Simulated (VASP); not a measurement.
# GaP (F-43m) in VASP: notebook

Runs on GaP. Level: LDA. Tasks: single point, relaxation of cell and atoms.

Program: VASP 6.6.1. These are calculated values, not measurements. Logs are shortened: lines on timing, memory, paths and dates and some standing lists are left out, and cuts for length are marked.

**1. The cell of the first run**

It takes space group F-43m (No. 216, cubic). The conventional cell has a = 5.391 Å, b = 5.391 Å, c = 5.391 Å, α = 90.00°, β = 90.00°, γ = 90.00°. Within 3.1 Å of Ga (site symmetry -43m) lie 4 P at 2.33 Å. P (site symmetry -43m) has 4 Ga at 2.33 Å within 3.1 Å.

**2. Single point, LDA**

Contents of INCAR:

```
SYSTEM = GaP
ALGO = Normal ; EDIFF = 1E-6
ENCUT = 500 ; GGA = CA
GGA_COMPAT = .FALSE. ; ISIF = 2
ISMEAR = 0 ; LASPH = .TRUE.
LCHARG = .FALSE. ; LREAL = .FALSE.
LWAVE = .FALSE. ; NBANDS = 16
NELM = 120 ; PREC = Accurate
SIGMA = 0.02
```

Contents of KPOINTS:

```
k-points
0
G
  8 8 8
  0 0 0
```

Contents of POSCAR:

```
GaP
1.0
    0.0000000000      2.6956550373      2.6956550373
    2.6956550373      0.0000000000      2.6956550373
    2.6956550373      2.6956550373      0.0000000000
Ga P
1 1
Direct
    0.0000000000      0.0000000000      0.0000000000
    0.2500000000      0.2500000000      0.2500000000
```

Potentials or basis: VASP PAW LDA potentials, release 64 (Ga_d, P).

Command:

```
cat potpaw_LDA.64/Ga_d/POTCAR potpaw_LDA.64/P/POTCAR > POTCAR
mpirun -np 1 vasp_std > vasp.out
```

OUTCAR:

```text
SYSTEM = GaP
   EDIFF = 1E-6
   ENCUT = 500
   GGA = CA
   ISIF = 2
   ISMEAR = 0
   LASPH = .TRUE.
   LREAL = .FALSE.
   NELM = 120
   PREC = Accurate

 ion  position               nearest neighbor table
   1  0.000  0.000  0.000-   2 2.33   2 2.33   2 2.33   2 2.33
   2  0.250  0.250  0.250-   1 2.33   1 2.33   1 2.33   1 2.33

  LATTYP: Found a face centered cubic cell.
 ALAT       =     5.3913100746

  Lattice vectors:

 A1 = (   0.0000000000,   2.6956550373,   2.6956550373)
 A2 = (   2.6956550373,   0.0000000000,   2.6956550373)
 A3 = (   2.6956550373,   2.6956550373,   0.0000000000)

Analysis of symmetry for initial positions (statically):
=====================================================================
 Subroutine PRICEL returns:
 Original cell was already a primitive cell.

 Routine SETGRP: Setting up the symmetry group for a
 face centered cubic supercell.

 Subroutine GETGRP returns: Found 24 space group operations
 (whereof 24 operations were pure point group operations)
 out of a pool of 48 trial point group operations.

The static configuration has the point symmetry T_d .

Analysis of symmetry for dynamics (positions and initial velocities):
=====================================================================
 Subroutine PRICEL returns:
 Original cell was already a primitive cell.

 Routine SETGRP: Setting up the symmetry group for a
 face centered cubic supercell.

 Subroutine GETGRP returns: Found 24 space group operations
 (whereof 24 operations were pure point group operations)
 out of a pool of 48 trial point group operations.

The dynamic configuration has the point symmetry T_d .

 Subroutine INISYM returns: Found 24 space group operations
 (whereof 24 operations are pure point group operations),
 and found     1 'primitive' translations

----------------------------------------------------------------------------------------

                                     Primitive cell

  volume of cell :      39.1763

  direct lattice vectors                    reciprocal lattice vectors
     0.000000000  2.695655037  2.695655037    -0.185483674  0.185483674  0.185483674
     2.695655037  0.000000000  2.695655037     0.185483674 -0.185483674  0.185483674
     2.695655037  2.695655037  0.000000000     0.185483674  0.185483674 -0.185483674

  length of vectors
     3.812231913  3.812231913  3.812231913     0.321267147  0.321267147  0.321267147

  position of ions in fractional coordinates (direct lattice)
     0.000000000  0.000000000  0.000000000
     0.250000000  0.250000000  0.250000000

  ion indices of the primitive-cell ions
   primitive index   ion index
                 1           1
                 2           2

----------------------------------------------------------------------------------------

 KPOINTS: k-points

Automatic generation of k-mesh.
 Grid dimensions read from file:
 generate k-points for:    8    8    8

 Generating k-lattice:

  Cartesian coordinates                     Fractional coordinates (reciprocal lattice)
    -0.023185459  0.023185459  0.023185459     0.125000000  0.000000000  0.000000000
     0.023185459 -0.023185459  0.023185459     0.000000000  0.125000000  0.000000000
     0.023185459  0.023185459 -0.023185459     0.000000000  0.000000000  0.125000000

  Length of vectors
     0.040158393  0.040158393  0.040158393

  Shift w.r.t. Gamma in fractional coordinates (k-lattice)
     0.000000000  0.000000000  0.000000000

 Subroutine IBZKPT returns following result:
 ===========================================

 Found     29 irreducible k-points:

 Following reciprocal coordinates:
            Coordinates               Weight
  0.000000  0.000000  0.000000      1.000000
  0.125000  0.000000  0.000000      8.000000
  0.250000  0.000000  0.000000      8.000000
  0.375000  0.000000  0.000000      8.000000
  0.500000  0.000000  0.000000      4.000000
  0.125000  0.125000  0.000000      6.000000
[... 16 lines left out ...]
  0.500000  0.250000  0.125000     48.000000
 -0.375000  0.250000  0.125000     24.000000
 [... further k-points ...]
   k-points           NKPTS =     29   k-points in BZ     NKDIM =     29   number of bands    NBANDS=     16
   number of dos      NEDOS =    301   number of ions     NIONS =      2
   total plane-waves  NPLWV =  21952
   dimension x,y,z NGX =    28 NGY =   28 NGZ =   28
   dimension x,y,z NGXF=    56 NGYF=   56 NGZF=   56
   ions per type =               1   1
   NGX,Y,Z   is equivalent  to a cutoff of  12.21, 12.21, 12.21 a.u.
   NGXF,Y,Z  is equivalent  to a cutoff of  24.42, 24.42, 24.42 a.u.
 SYSTEM =  GaP
   PREC   = accura    normal or accurate (medium, high low for compatibility)
   ISTART =      0    job   : 0-new  1-cont  2-samecut
   ICHARG =      2    charge: 1-file 2-atom 10-const
   ISPIN  =      1    spin polarized calculation?
   LNONCOLLINEAR =      F non collinear calculations
   LSORBIT =      F    spin-orbit coupling
   LASPH  =      T    aspherical Exc in radial PAW
   ENCUT  =  500.0 eV  36.75 Ry    6.06 a.u.   6.95  6.95  6.95*2*pi/ulx,y,z
   NELM   =    120;   NELMIN=  2; NELMDL= -5     # of ELM steps
   EDIFF  = 0.1E-05   stopping-criterion for ELM
   LREAL  =      F    real-space projection
   EDIFFG = 0.1E-04   stopping-criterion for IOM
   NSW    =      0    number of steps for IOM
   IBRION =     -1    ionic relax: 0-MD 1-quasi-New 2-CG
   NFREE  =      0    steps in history (QN), initial steepest desc. (CG)
   ISIF   =      2    stress and relaxation
   ISYM   =      2    0-nonsym 1-usesym 2-fastsym
   POTIM  = 0.5000    time-step for ionic-motion
   TEBEG  =    0.0;   TEEND  =   0.0 temperature during run
   PSTRESS=    0.0 pullay stress
   NELECT =      18.0000    total number of electrons
   NUPDOWN=      -1.0000    fix difference up-down
   EMIN   =  10.00;   EMAX   =-10.00  energy-range for DOS
   EFERMI =   0.00;   METHOD = LEGACY
   ISMEAR =     0;   SIGMA  =   0.02  broadening in eV -4-tet -1-fermi 0-gaus
   EFERMI_NEDOS =   21; number of points for ismear=-14 and -15
   IALGO  =     38    algorithm
   IMIX   =      4    mixing-type and parameters
     AMIX     =   0.40;   BMIX     =  1.00
     AMIX_MAG =   1.60;   BMIX_MAG =  1.00
  volume/ion in A,a.u.               =      19.59       132.19
  Fermi-wavevector in a.u.,A,eV,Ry     =   1.263256  2.387208 21.712389  1.595816
  Thomas-Fermi vector in A             =   2.396622
   LORBIT       =      0    0 simple, 1 ext, 2 COOP (PROOUT), +10 PAW based schemes
   GGA     = CA    functional components
   LHFCALC =     F    Hartree Fock is set to
   AEXX    =    0.0000 exact exchange contribution
   IVDW    =     0    specifies the selected vdW correction
   LEPSILON=     F    determine dielectric tensor
   LRPA    =     F    only Hartree local field effects (RPA)
 non-spin polarized calculation
 Gauss-broadening in eV      SIGMA  =   0.02
  energy-cutoff  :      500.00
  volume of cell :       39.18
 maximum number of plane-waves:      1006
   NGX = 13   NGY = 13   NGZ = 13

 number of electron      17.9999998 magnetization

 Free energy of the ion-electron system (eV)
  ---------------------------------------------------
  ext. energy  EPLUGINS =         0.00000000
  ---------------------------------------------------
  free energy    TOTEN  =       -10.45066246 eV

  energy without entropy =      -10.45066246  energy(sigma->0) =      -10.45066246

 E-fermi :   4.9422     XC(G=0): -10.3108

 val. band max:        4.8485063661   @ k =   0.0000   0.0000   0.0000
 cond. band min:       6.2781289109   @ k =   0.5000   0.5000   0.0000
 fundamental gap:      1.4296225447
 Fermi energy:         4.9421708677

 k-point     1 :       0.0000    0.0000    0.0000
  band No.  band energies     occupation
      1      -9.9174      2.00000
      2      -9.9174      2.00000
      3      -9.9174      2.00000
      4      -9.8091      2.00000
      5      -9.8091      2.00000
      6      -7.9120      2.00000
[... 8 lines left out ...]
     15      14.6926      0.00000
     16      14.6926      0.00000

 k-point     2 :       0.1250    0.0000    0.0000
  band No.  band energies     occupation
      1      -9.9320      2.00000
      2      -9.9122      2.00000
      3      -9.9122      2.00000
      4      -9.8091      2.00000
      5      -9.8091      2.00000
      6      -7.7009      2.00000
[... 8 lines left out ...]
     15      14.0101      0.00000
     16      14.4240      0.00000

 k-point     3 :       0.2500    0.0000    0.0000
  band No.  band energies     occupation
      1      -9.9638      2.00000
      2      -9.9013      2.00000
      3      -9.9013      2.00000
      4      -9.8077      2.00000
      5      -9.8077      2.00000
      6      -7.1006      2.00000
[... 8 lines left out ...]
     15      13.8109      0.00000
     16      14.6123      0.00000

 k-point     4 :       0.3750    0.0000    0.0000
  band No.  band energies     occupation
      1      -9.9925      2.00000
      2      -9.8930      2.00000
      3      -9.8930      2.00000
      4      -9.8036      2.00000
      5      -9.8036      2.00000
      6      -6.2524      2.00000
[... 8 lines left out ...]
     15      15.0519      0.00000
     16      15.0519      0.00000

 k-point     5 :       0.5000    0.0000    0.0000
  band No.  band energies     occupation
      1     -10.0036      2.00000
      2      -9.8904      2.00000
      3      -9.8904      2.00000
      4      -9.8009      2.00000
      5      -9.8009      2.00000
      6      -5.7187      2.00000
[... 8 lines left out ...]
     15      16.6192      0.00000
     16      16.6192      0.00000

 k-point     6 :       0.1250    0.1250    0.0000
  band No.  band energies     occupation
      1      -9.9413      2.00000
      2      -9.9074      2.00000
      3      -9.9074      2.00000
      4      -9.8137      2.00000
      5      -9.8055      2.00000
      6      -7.6310      2.00000
[... 8 lines left out ...]
     15      14.8127      0.00000
     16      14.9415      0.00000

 k-point     7 :       0.2500    0.1250    0.0000
  band No.  band energies     occupation
      1      -9.9663      2.00000
      2      -9.8981      2.00000
      3      -9.8958      2.00000
      4      -9.8172      2.00000
      5      -9.8022      2.00000
      6      -7.1596      2.00000
[... 8 lines left out ...]
     15      14.9097      0.00000
     16      15.9020      0.00000

 k-point     8 :       0.3750    0.1250    0.0000
  band No.  band energies     occupation
      1      -9.9911      2.00000
      2      -9.8910      2.00000
      3      -9.8863      2.00000
      4      -9.8153      2.00000
      5      -9.7992      2.00000
      6      -6.3759      2.00000
[... 8 lines left out ...]
     15      15.6255      0.00000
     16      15.7920      0.00000

 k-point     9 :       0.5000    0.1250    0.0000
  band No.  band energies     occupation
      1     -10.0045      2.00000
      2      -9.8880      2.00000
      3      -9.8831      2.00000
      4      -9.8087      2.00000
      5      -9.7995      2.00000
      6      -5.6387      2.00000
[... 8 lines left out ...]
     15      16.6201      0.00000
     16      16.8294      0.00000
[... 172 lines left out ...]
 k-point    19 :       0.5000    0.3750    0.0000
  band No.  band energies     occupation
      1     -10.0326      2.00000
      2      -9.8567      2.00000
      3      -9.8512      2.00000
      4      -9.8414      2.00000
      5      -9.7886      2.00000
      6      -4.9974      2.00000
[... 8 lines left out ...]
     15      16.9578      0.00000
     16      18.1959      0.00000

 k-point    20 :      -0.3750    0.3750    0.0000
  band No.  band energies     occupation
      1     -10.0238      2.00000
      2      -9.8677      2.00000
      3      -9.8557      2.00000
      4      -9.8310      2.00000
      5      -9.7956      2.00000
      6      -4.7892      2.00000
[... 8 lines left out ...]
     15      15.2822      0.00000
     16      19.6620      0.00000

 k-point    21 :       0.5000    0.5000    0.0000
  band No.  band energies     occupation
      1     -10.0412      2.00000
      2      -9.8498      2.00000
      3      -9.8458      2.00000
      4      -9.8458      2.00000
      5      -9.7850      2.00000
      6      -4.7548      2.00000
[... 8 lines left out ...]
     15      17.3566      0.00000
     16      17.9175      0.00000

 k-point    22 :       0.3750    0.2500    0.1250
  band No.  band energies     occupation
      1      -9.9879      2.00000
      2      -9.8883      2.00000
      3      -9.8839      2.00000
      4      -9.8214      2.00000
      5      -9.7991      2.00000
      6      -6.5890      2.00000
[... 8 lines left out ...]
     15      16.0347      0.00000
     16      17.2620      0.00000

 k-point    23 :       0.5000    0.2500    0.1250
  band No.  band energies     occupation
      1     -10.0037      2.00000
      2      -9.8846      2.00000
      3      -9.8739      2.00000
      4      -9.8191      2.00000
      5      -9.7993      2.00000
      6      -5.7861      2.00000
[... 8 lines left out ...]
     15      16.4116      0.00000
     16      17.7204      0.00000

 k-point    24 :      -0.3750    0.2500    0.1250
  band No.  band energies     occupation
      1     -10.0095      2.00000
      2      -9.8841      2.00000
      3      -9.8704      2.00000
      4      -9.8151      2.00000
      5      -9.8011      2.00000
      6      -5.2877      2.00000
[... 8 lines left out ...]
     15      16.8443      0.00000
     16      17.4333      0.00000

 [... further k-points ...]

------------------------ aborting loop because EDIFF is reached ----------------------------------------

  FORCE on cell =-STRESS in cart. coord.  units (eV):
  Direction    XX          YY          ZZ          XY          YZ          ZX
  --------------------------------------------------------------------------------------
  -------------------------------------------------------------------------------------
  Total        0.0180728      0.0180728      0.0180728      0.0000000      0.0000000     -0.0000000
  in kB        0.7391167      0.7391167      0.7391167      0.0000000      0.0000000     -0.0000000
  external PRESSURE =       0.7391167 kB  Pullay stress =       0.0000000 kB

 VOLUME and BASIS-vectors are now :
 -----------------------------------------------------------------------------
  energy-cutoff  :      500.00
  volume of cell :       39.18
      direct lattice vectors                 reciprocal lattice vectors
     0.000000000  2.695655037  2.695655037    -0.185483674  0.185483674  0.185483674
     2.695655037  0.000000000  2.695655037     0.185483674 -0.185483674  0.185483674
     2.695655037  2.695655037  0.000000000     0.185483674  0.185483674 -0.185483674

 POSITION                                       TOTAL-FORCE (eV/Angst)
 -----------------------------------------------------------------------------------
      0.00000      0.00000      0.00000         0.000000      0.000000      0.000000
      1.34783      1.34783      1.34783        -0.000000     -0.000000     -0.000000
 -----------------------------------------------------------------------------------
    total drift:                                0.000000      0.000000      0.000000

  FREE ENERGIE OF THE ION-ELECTRON SYSTEM (eV)
  ---------------------------------------------------
  free  energy   TOTEN  =       -10.4506624593 eV

  energy  without entropy=      -10.4506624593  energy(sigma->0) =      -10.45066246
```

It took 24 s on 1 thread of Intel Xeon 8481C, shared host; peak memory 0.14 GiB.

Results:

| Property | Result |
| --- | --- |
| Free energy | -10.4507 eV |
| Pressure | 0.1 GPa |
| Band gap on the k mesh | 1.43 eV (least direct gap 1.91 eV) |

Levels at points of the mesh, in eV from the valence-band top:
| k point | band 5 | band 6 | band 7 | band 8 | band 9 | band 10 | band 11 | band 12 | band 13 | band 14 |
| --- | --- | --- | --- | --- | --- | --- | --- | --- | --- | --- |
| (0.00, 0.00, 0.00) | -14.66 | -12.76 | 0.00 | 0.00 | 0.00 | 1.91 | 3.78 | 3.78 | 3.78 | 8.64 |
| (0.50, 0.00, 0.00) | -14.65 | -10.57 | -6.90 | -1.18 | -1.18 | 1.62 | 4.62 | 4.62 | 8.11 | 10.88 |
| (0.50, 0.50, 0.00) | -14.63 | -9.60 | -7.00 | -2.82 | -2.82 | 1.43 | 1.65 | 10.70 | 10.70 | 11.27 |

A k mesh can miss the band edges.

**3. Relaxation of cell and atoms, LDA**

This run uses another cell than the first one, of 20.25 Å³/atom.

Contents of INCAR:

```
PREC = Accurate ; ENCUT = 500
EDIFF = 1E-7 ; ISMEAR = 0
SIGMA = 0.02 ; LREAL = F
LASPH = T ; NELM = 120
ALGO = Normal ; ISIF = 3
LWAVE = F ; LCHARG = F
IBRION = 2 ; NSW = 100
EDIFFG = -0.002 ; GGA_COMPAT = F
NELMIN = 4
```

Contents of KPOINTS:

```
Automatic mesh
0
Gamma
  8 8 8
```

Contents of POSCAR:

```
GaP
1.0
    0.0000000000      2.7258124900      2.7258124900
    2.7258124900      0.0000000000      2.7258124900
    2.7258124900      2.7258124900      0.0000000000
Ga P
1 1
Direct
    0.0000000000      0.0000000000      0.0000000000
    0.2500000000      0.2500000000      0.2500000000
```

Potentials or basis: VASP PAW LDA potentials, release 64 (Ga_d, P).

Command:

```
cat potpaw_LDA.64/Ga_d/POTCAR potpaw_LDA.64/P/POTCAR > POTCAR
mpirun -np 1 vasp_std > vasp.out
```

It took 26 s on 1 thread of Intel Xeon 8481C, shared host; peak memory 0.15 GiB.

Results (log left out):

| Property | Result |
| --- | --- |
| Free energy | -10.4509 eV |
| Relaxed volume | 19.61 Å³/atom |
| Relaxed cell | a = 3.814 Å, b = 3.814 Å, c = 3.814 Å, α = 60.00°, β = 60.00°, γ = 60.00° |
| Space group after relaxing (to 0.1 Å) | F-43m (No. 216) |
| Energy gained by relaxing | 5.6 meV/atom |
| Ionic steps | 3 |
| Pressure after relaxing | 0.0 GPa |
| Band gap on the k mesh | 1.43 eV (least direct gap 1.90 eV) |

The path:
```csv
step,energy change (eV),largest force (eV/Å),pressure (GPa),volume (Å³)
1,0.0000,0.0000,-2.69,40.51
2,-0.0077,0.0000,1.64,38.54
3,-0.0111,0.0000,-0.01,39.22
```

Final structure:
```
CELL_PARAMETERS angstrom
0.00000 2.69676 2.69676
2.69676 0.00000 2.69676
2.69676 2.69676 0.00000
ATOMIC_POSITIONS crystal
Ga 0.00000 0.00000 0.00000
P 0.25000 0.25000 0.25000
```

Levels at points of the mesh, in eV from the valence-band top:
```
           k point  band 6  band 7  band 8  band 9  band 10  band 11  band 12  band 13
(0.00, 0.00, 0.00)  -12.75    0.00    0.00    0.00     1.90     3.78     3.78     3.78
(0.50, 0.00, 0.00)  -10.56   -6.89   -1.18   -1.18     1.61     4.62     4.62     8.11
(0.50, 0.50, 0.00)   -9.60   -6.99   -2.82   -2.82     1.43     1.65    10.69    10.69
```

A k mesh can miss the band edges.
